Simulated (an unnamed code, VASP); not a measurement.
## One calculation of CsH, two programs

Contents of POSCAR:

```
CsH
1.0
    0.0000000000      3.4951746631      3.4951746631
    3.4951746631      0.0000000000      3.4951746631
    3.4951746631      3.4951746631      0.0000000000
Cs H
1 1
Direct
    0.0000000000      0.0000000000      0.0000000000
    0.2500000000      0.2500000000      0.2500000000
```

Contents of INCAR.step1:

```
PREC = Accurate ; ENCUT = 550
ISMEAR = 0 ; SIGMA = 0.01
LREAL = F ; LASPH = T
NELM = 120 ; NBANDS = 12
GGA = PE ; ALGO = Normal
EDIFF = 1E-5 ; LWAVE = T
LCHARG = F ; GGA_COMPAT = F
```

File INCAR.step2:

```
PREC = Accurate ; ENCUT = 550
EDIFF = 1E-6 ; ISMEAR = 0
SIGMA = 0.01 ; LREAL = F
LASPH = T ; NELM = 120
ALGO = Normal ; ISIF = 2
LWAVE = F ; LCHARG = T
METAGGA = R2SCAN ; LMIXTAU = T
LELF = T ; LVHAR = T
NBANDS = 12 ; ISTART = 1
GGA_COMPAT = F
```

The input KPOINTS:

```
regular mesh
0
Gamma
  6 6 6
```

Input for the unnamed code:

```yaml
crystal:
  lattice:
    - [0.0, 3.4951746631, 3.4951746631]
    - [3.4951746631, 0.0, 3.4951746631]
    - [3.4951746631, 3.4951746631, 0.0]
  atoms:
    - { symbol: Cs, position: [0.0, 0.0, 0.0] }
    - { symbol: H, position: [0.25, 0.25, 0.25] }
kpoints:
  mp_grid: { grid: [6, 6, 6] }
  band_path:
    path:
      - [0.0, 0.0, 0.0]
      - [-0.5, -0.5, 0.0]
      - [-0.375, -0.375, 0.25]
      - [-0.375, 0.0, 0.375]
      - [0.0, 0.0, 0.5]
      - [-0.5, -0.25, 0.25]
      - [0.25, -0.5, -0.25]
      - [0.0, 0.5, 0.5]
    npoints: 1
hamiltonian:
  xc: r2scan
scf:
  occupations: { method: fixed }
  n_extra_bands: 4
output:
  forces: true
  stress: true
  eigenvalues: true
```

Alike in both runs: task single point; functional r2SCAN; k mesh 6 × 6 × 6; no spin polarisation.

```csv
,VASP,unnamed code
version,VASP 6.6.1,unnamed code
potentials or method,"VASP PAW PBE potentials, release 64 (Cs_sv, H)","plane waves, PAW"
plane-wave cutoff (eV),550,500
occupations,"gaussian, width 0.01 eV",fixed
valence electrons in the cell,10,10
```

```csv
,VASP,unnamed code,unnamed code less VASP
gap on the k mesh at the Fermi level (eV),3.15,3.15,+0.003
pressure (GPa),0.0,0.0,-0.01
```

VASP's potentials were made for PBE, not for r2SCAN.

Spin-orbit coupling is off throughout.

How long it took:

- unnamed code: 2.7 s of wall time on 2 threads of an Arm Neoverse V2, started by `dft run input.yaml --threads 2 --pin off --max-ram 2764MiB --backend cpu --events-out ev --progress --plain --runs-dir out`.

Each run was timed once on a shared host, so it is rough. A time includes anything else that the run computed. The unnamed code was a development build.
